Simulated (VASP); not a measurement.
K2CrCl4: single point with BLYP

Crystal: K2CrCl4.

```
K Cl Cr
1.0
     4.31565    0.00398   -0.00301
     0.01172   12.74810    0.00304
    -0.33322    0.00152    7.63113
K Cl Cr
4 8 2
Direct
  0.51353 0.17998 0.40627
  0.48541 0.68220 0.10233
  0.48825 0.82600 0.58743
  0.51906 0.32241 0.90128
  0.00369 0.19712 0.11391
  0.99824 0.69932 0.39109
  0.98679 0.80438 0.87485
  0.00191 0.30343 0.62585
  0.43600 0.95272 0.24950
  0.55984 0.45406 0.25433
  0.56426 0.04494 0.74985
  0.45145 0.54732 0.74326
  0.99020 0.99638 0.99920
  0.00377 0.49974 0.49907
```

```yaml
Program: VASP 6.6.1
Task: single point
Functional: BLYP
Potentials_or_basis: VASP PAW PBE potentials, release 64 (K_sv, Cl, Cr_pv)
Cutoff: 520 eV
k_mesh: 4 × 2 × 3, shifted
Occupations: gaussian, width 0.0355 eV
Spin: no spin polarisation
Dipole_correction: no
Further_INCAR_settings: ALGO = Normal; EDIFF = 1e-07; NBANDS = 71
```

* Pressure: -2.3 GPa
* Largest force: 1.365 eV/Å
* Band gap on the k mesh: zero (filled and empty bands overlap)

Forces in eV/Å, atoms in the order of the input:
```
K   -0.027  0.082 -0.027
K    0.002  0.059 -0.138
K   -0.006 -0.127  0.099
K   -0.071 -0.053  0.159
Cl   0.041 -1.100 -0.329
Cl  -0.079 -1.142  0.245
Cl   0.061  1.002  0.615
Cl   0.101  1.025 -0.635
Cl  -0.213  0.288 -1.317
Cl   0.208  0.285  1.194
Cl   0.242 -0.210  1.219
Cl  -0.215 -0.267 -1.144
Cr  -0.016  0.097 -0.062
Cr  -0.028  0.061  0.121
```

Stress tensor (GPa, compression positive):
```
-2.17 -0.05 -0.27
-0.05 -2.89 -0.07
-0.27 -0.07 -1.83
```

Levels at points of the mesh, in eV from the Fermi level:
| k point | band 56 | band 57 | band 58 | band 59 | band 60 | band 61 |
| --- | --- | --- | --- | --- | --- | --- |
| (0.12, 0.00, 0.17) | -0.14 | -0.02 | -0.01 | 0.01 | 0.04 | 0.42 |

Wall time 55 min on 1 thread of Intel(R) Xeon(R) Platinum 8375C CPU @ 2.90GHz (Ice Lake), on a shared host, peak memory 0.58 GiB.

Caveat: the k points lie up to 0.36 Å⁻¹ apart; the PAW data sets were made with another functional, which shifts forces and pressure a little; the run has no spin polarisation; semilocal functionals often make such compounds metallic where correlation or magnetic order opens a gap, which also shifts bond lengths. With open d or f shells a metallic result of BLYP can be an artefact of self-interaction; +U or a hybrid may open a gap.
